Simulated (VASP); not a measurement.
# Al2Cu (I4/mcm) in VASP: a series of runs, part 2 of 2

VASP 6.6.1. Earlier steps stand in the parts before.

## (3) Single point, PBE

This run uses another cell than the first one, of 14.03 Å³/atom.

Input file INCAR:

```
  PREC = Accurate
  ENCUT = 600
  EDIFF = 1E-6
  ISMEAR = 0
  SIGMA = 0.15
  LREAL = F
  LASPH = T
  NELM = 120
  ALGO = Normal
  ISIF = 2
  LWAVE = F
  LCHARG = F
  GGA = PE
  NBANDS = 26
  GGA_COMPAT = F
```

Input file KPOINTS:

```
regular mesh
0
Gamma
  12 12 12
```

Input file POSCAR:

```
Al2Cu
1.0
   -2.9807960485      2.9807960485      2.3683689267
    2.9807960485     -2.9807960485      2.3683689267
    2.9807960485      2.9807960485     -2.3683689267
Al Cu
4 2
Direct
    0.1587211842      0.6587211842      0.8174423684
    0.6587211842      0.8412788158      0.5000000000
    0.8412788158      0.3412788158      0.1825576316
    0.3412788158      0.1587211842      0.5000000000
    0.7500000000      0.7500000000      0.0000000000
    0.2500000000      0.2500000000      0.0000000000
```

Potentials or basis: VASP PAW PBE potentials, release 64 (Al, Cu).

Run with:

```sh
> cat potpaw_PBE.64/Al/POTCAR potpaw_PBE.64/Cu/POTCAR > POTCAR
> mpirun -np 1 vasp_std > vasp.out
```

OUTCAR:

```text
PREC = Accurate
   ENCUT = 600
   EDIFF = 1E-6
   ISMEAR = 0
   LREAL = F
   LASPH = T
   NELM = 120
   ISIF = 2
   GGA = PE

 ion  position               nearest neighbor table
   1  0.159  0.659  0.817-   5 2.54   6 2.54   5 2.54   6 2.54   3 2.68   3 2.82   3 2.82   2 3.03
                             4 3.03   4 3.03   2 3.03   2 3.17   4 3.17   4 3.17   2 3.17
   2  0.659  0.841  0.500-   6 2.54   5 2.54   5 2.54   6 2.54   4 2.68   4 2.82   4 2.82   1 3.03
                             3 3.03   1 3.03   3 3.03   1 3.17   3 3.17   3 3.17   1 3.17
   3  0.841  0.341  0.183-   5 2.54   6 2.54   5 2.54   6 2.54   1 2.68   1 2.82   1 2.82   4 3.03
                             2 3.03   2 3.03   4 3.03   4 3.17   2 3.17   4 3.17   2 3.17
   4  0.341  0.159  0.500-   5 2.54   6 2.54   6 2.54   5 2.54   2 2.68   2 2.82   2 2.82   1 3.03
                             3 3.03   1 3.03   3 3.03   1 3.17   3 3.17   1 3.17   3 3.17
   5  0.750  0.750  0.000-   6 2.37   6 2.37   1 2.54   3 2.54   1 2.54   3 2.54   2 2.54   4 2.54
                             4 2.54   2 2.54
   6  0.250  0.250  0.000-   5 2.37   5 2.37   1 2.54   3 2.54   1 2.54   3 2.54   4 2.54   4 2.54
                             2 2.54   2 2.54

  LATTYP: Found a body centered tetragonal cell.
 ALAT       =     5.9615920970
 C/A-ratio  =     0.7945424270

  Lattice vectors:

[... 197 lines left out ...]
      1      -2.5256      2.00000
      2       3.0455      2.00000
      3       3.2374      2.00000
      4       3.2559      2.00000
      5       3.2559      2.00000
      6       4.2196      2.00000
[... 685 lines left out ...]
     25      14.7402      0.00000
     26      16.1856      0.00000

 [... further k-points ...]

------------------------ aborting loop because EDIFF is reached ----------------------------------------

  FORCE on cell =-STRESS in cart. coord.  units (eV):
  Direction    XX          YY          ZZ          XY          YZ          ZX
  --------------------------------------------------------------------------------------
  -------------------------------------------------------------------------------------
  Total        3.4586752      3.4586752      4.4057041      0.0000000      0.0000000      0.0000000
  in kB       65.8334318     65.8334318     83.8594556      0.0000000      0.0000000      0.0000000
  external PRESSURE =      71.8421064 kB  Pullay stress =       0.0000000 kB

 VOLUME and BASIS-vectors are now :
 -----------------------------------------------------------------------------
  energy-cutoff  :      600.00
  volume of cell :       84.17
      direct lattice vectors                 reciprocal lattice vectors
    -2.980796048  2.980796048  2.368368927     0.000000000  0.167740426  0.211115758
     2.980796048 -2.980796048  2.368368927     0.167740426  0.000000000  0.211115758
     2.980796048  2.980796048 -2.368368927     0.167740426  0.167740426  0.000000000

 POSITION                                       TOTAL-FORCE (eV/Angst)
 -----------------------------------------------------------------------------------
      3.92703      0.94623     -0.00000        -0.074426     -0.074426     -0.000000
      2.03457      0.94623      2.36837         0.074426     -0.074426     -0.000000
     -0.94623      2.03457      2.36837         0.074426      0.074426      0.000000
      0.94623      2.03457      0.00000        -0.074426      0.074426     -0.000000
      0.00000      0.00000      3.55255         0.000000      0.000000     -0.000000
      0.00000      0.00000      1.18418         0.000000      0.000000     -0.000000
 -----------------------------------------------------------------------------------
    total drift:                               -0.000000     -0.000000      0.000000

  FREE ENERGIE OF THE ION-ELECTRON SYSTEM (eV)
  ---------------------------------------------------
  free  energy   TOTEN  =       -23.2680035423 eV

  energy  without entropy=      -23.2449188548  energy(sigma->0) =      -23.25646120
```

stdout:

```text
POSCAR found type information on POSCAR AlCu
 POSCAR found :  2 types and       6 ions
 scaLAPACK will be used
 LDA part: xc-table for (Slater+PW92), standard interpolation
 POSCAR, INCAR and KPOINTS ok, starting setup
 FFT: planning ... GRIDC
 FFT: planning ... GRID_SOFT
 FFT: planning ... GRID
 WAVECAR not read
 entering main loop
```

It took 12 min on 1 thread of Oxide Virtual Turin-like, shared host; peak memory 0.46 GiB.

Results:

* Free energy: -23.2680 eV
* Pressure: 7.2 GPa
* Largest force: 0.105 eV/Å
* Band gap on the k mesh: zero (bands 17 and 18 overlap by 4.54 eV)

Forces on the atoms (eV/Å):
```
Al  -0.074 -0.074  0.000
Al   0.074 -0.074  0.000
Al   0.074  0.074  0.000
Al  -0.074  0.074  0.000
Cu   0.000  0.000  0.000
Cu   0.000  0.000  0.000
```

Levels at points of the mesh, in eV from the Fermi level:
```tsv
k point	band 13	band 14	band 15	band 16	band 17	band 18	band 19	band 20	band 21	band 22
(0.00, 0.00, 0.00)	-3.15	-2.13	-1.37	-1.27	-1.27	-0.91	-0.12	0.00	1.67	1.67
(0.50, 0.00, 0.00)	-3.24	-3.24	-2.71	-2.71	0.19	0.19	4.11	4.11	4.38	4.38
(0.50, 0.50, 0.00)	-2.93	-2.84	-1.64	-1.44	-0.84	-0.61	0.75	1.25	4.66	4.84
(0.50, 0.50, 0.50)	-3.52	-3.34	-3.34	-1.83	2.72	2.99	2.99	3.39	4.39	5.01
```

Caveat: the cell stands under pressure.

## (4) Single point, PBE

This run uses another cell than the first one, of 14.24 Å³/atom.

Input file INCAR:

```
ALGO     = Normal         # electronic algorithm
EDIFF    = 1E-6           # SCF threshold, eV
ENCUT    = 600            # plane-wave cutoff, eV
GGA      = PE             # functional
GGA_COMPAT= False        
ISIF     = 2              # what is computed and relaxed
ISMEAR   = 0              # smearing method
LASPH    = True           # aspherical terms in the spheres
LCHARG   = False          # write CHGCAR
LREAL    = False          # projectors in reciprocal space
LWAVE    = False          # write WAVECAR
NBANDS   = 26             # bands
NELM     = 120            # most SCF steps
PREC     = Accurate       # precision mode
SIGMA    = 0.15           # smearing width, eV
```

Input file KPOINTS:

```
k-points
0
Gamma
  12 12 12
```

POSCAR, as its differences from that of step 3:

```diff
@@ -2,5 +2,5 @@
 1.0
-   -2.9807960485      2.9807960485      2.3683689267
-    2.9807960485     -2.9807960485      2.3683689267
-    2.9807960485      2.9807960485     -2.3683689267
+   -2.9354032152      2.9354032152      2.4782417120
+    2.9354032152     -2.9354032152      2.4782417120
+    2.9354032152      2.9354032152     -2.4782417120
 Al Cu
```

Run with:

```sh
> cat potpaw_PBE.64/Al/POTCAR potpaw_PBE.64/Cu/POTCAR > POTCAR
> mpirun -np 1 vasp_std > vasp.out
```

Run time: 11 min. Hardware: 1 thread of Oxide Virtual Turin-like, shared host; peak memory 0.47 GiB.

Results (log left out):

- Free energy: -23.2680 eV
- Pressure: 5.6 GPa
- Largest force: 0.104 eV/Å
- Band gap on the k mesh: zero (bands 17 and 18 overlap by 4.06 eV)

Forces on the atoms (eV/Å):
```
Al   0.074  0.074  0.000
Al  -0.074  0.074  0.000
Al  -0.074 -0.074  0.000
Al   0.074 -0.074  0.000
Cu   0.000  0.000  0.000
Cu   0.000  0.000  0.000
```

Stress tensor (GPa, compression positive):
```
7.54 0.00 0.00
0.00 7.54 0.00
0.00 0.00 1.62
```

Levels at points of the mesh, in eV from the Fermi level:
| k point | band 14 | band 15 | band 16 | band 17 | band 18 | band 19 | band 20 | band 21 |
| --- | --- | --- | --- | --- | --- | --- | --- | --- |
| (0.00, 0.00, 0.00) | -1.74 | -1.70 | -1.37 | -1.37 | -1.01 | -0.14 | 0.03 | 1.32 |
| (0.50, 0.00, 0.00) | -3.11 | -2.62 | -2.62 | 0.42 | 0.42 | 3.84 | 3.84 | 4.58 |
| (0.50, 0.50, 0.00) | -3.07 | -1.41 | -1.22 | -0.92 | -0.77 | 1.17 | 1.70 | 4.82 |
| (0.50, 0.50, 0.50) | -3.44 | -3.36 | -2.03 | 2.44 | 2.97 | 2.97 | 3.58 | 4.08 |

Caveat: the stress differs along the axes, from 2 to 8 GPa.

## (5) Single point, PBE

This run uses another cell than the first one, of 15.81 Å³/atom.

Input file INCAR:

```
ALGO = Normal ; EDIFF = 1E-6
ENCUT = 600 ; GGA = PE
GGA_COMPAT = False ; ISIF = 2
ISMEAR = 0 ; LASPH = True
LCHARG = True ; LELF = True
LREAL = False ; LVHAR = True
LWAVE = False ; NBANDS = 26
NELM = 120 ; PREC = Accurate
SIGMA = 0.15
```

KPOINTS is that of step 4.

POSCAR, as its differences from that of step 4:

```diff
@@ -2,5 +2,5 @@
 1.0
-   -2.9354032152      2.9354032152      2.4782417120
-    2.9354032152     -2.9354032152      2.4782417120
-    2.9354032152      2.9354032152     -2.4782417120
+   -3.1169745482      3.1169745482      2.4416174502
+    3.1169745482     -3.1169745482      2.4416174502
+    3.1169745482      3.1169745482     -2.4416174502
 Al Cu
```

Run with:

```sh
> cat potpaw_PBE.64/Al/POTCAR potpaw_PBE.64/Cu/POTCAR > POTCAR
> mpirun -np 1 vasp_std > vasp.out
```

Run time: 11 min. Hardware: 1 thread of Oxide Virtual Turin-like, shared host; peak memory 0.5 GiB.

Results (log left out):

* Free energy: -23.2895 eV
* Pressure: -4.9 GPa
* Largest force: 0.047 eV/Å
* Band gap on the k mesh: zero (bands 17 and 18 overlap by 4.26 eV)

Forces in eV/Å, atoms in the order of the input:
```
Al  -0.033 -0.033  0.000
Al   0.033 -0.033  0.000
Al   0.033  0.033  0.000
Al  -0.033  0.033  0.000
Cu   0.000  0.000  0.000
Cu   0.000  0.000  0.000
```

Stress tensor (GPa, compression positive):
```
-5.88  0.00  0.00
 0.00 -5.88  0.00
 0.00  0.00 -3.00
```

Levels at points of the mesh, in eV from the Fermi level:
| k point | band 15 | band 16 | band 17 | band 18 | band 19 | band 20 |
| --- | --- | --- | --- | --- | --- | --- |
| (0.00, 0.00, 0.00) | -1.05 | -1.00 | -1.00 | -0.88 | -0.37 | 0.16 |
| (0.50, 0.00, 0.00) | -2.50 | -2.50 | 0.14 | 0.14 | 3.68 | 3.68 |
| (0.50, 0.50, 0.00) | -1.45 | -1.31 | -0.96 | -0.53 | 0.53 | 0.93 |
| (0.50, 0.50, 0.50) | -2.99 | -1.66 | 2.60 | 2.99 | 2.99 | 3.13 |

Caveat: the cell stands under tension.

## (6) Overview

| level | cell | gap on the mesh (eV) | pressure (GPa) | largest force (eV/Å) |
| --- | --- | --- | --- | --- |
| RPBE | a = 4.798 Å, angles 104.6, 104.6, 119.8°, 6 atoms | none | 12.0 | 0.04 |
| PBE | a = 4.835 Å, angles 103.9, 103.9, 121.3°, 6 atoms | none | 7.2 | 0.11 |
| PBE | a = 4.835 Å, angles 105.2, 105.2, 118.3°, 6 atoms | none | 5.6 | 0.10 |
| PBE | a = 5.039 Å, angles 103.6, 103.6, 122.0°, 6 atoms | none | -4.9 | 0.05 |

Alike in all rows: task single point; potentials or basis VASP PAW PBE potentials, release 64 (Al, Cu); no spin polarisation; k mesh 12 × 12 × 12; cutoff (eV) 600; smearing gaussian 0.15 eV.

Caveats: the cell stands under pressure (at least some runs); the PAW data sets were made with another functional, which shifts forces and pressure a little (at least some runs); the stress differs along the axes, from 2 to 8 GPa (at least some runs); the cell stands under tension (at least some runs).

Total energies depend on the potentials used, so only differences within one code and one set of settings carry meaning.
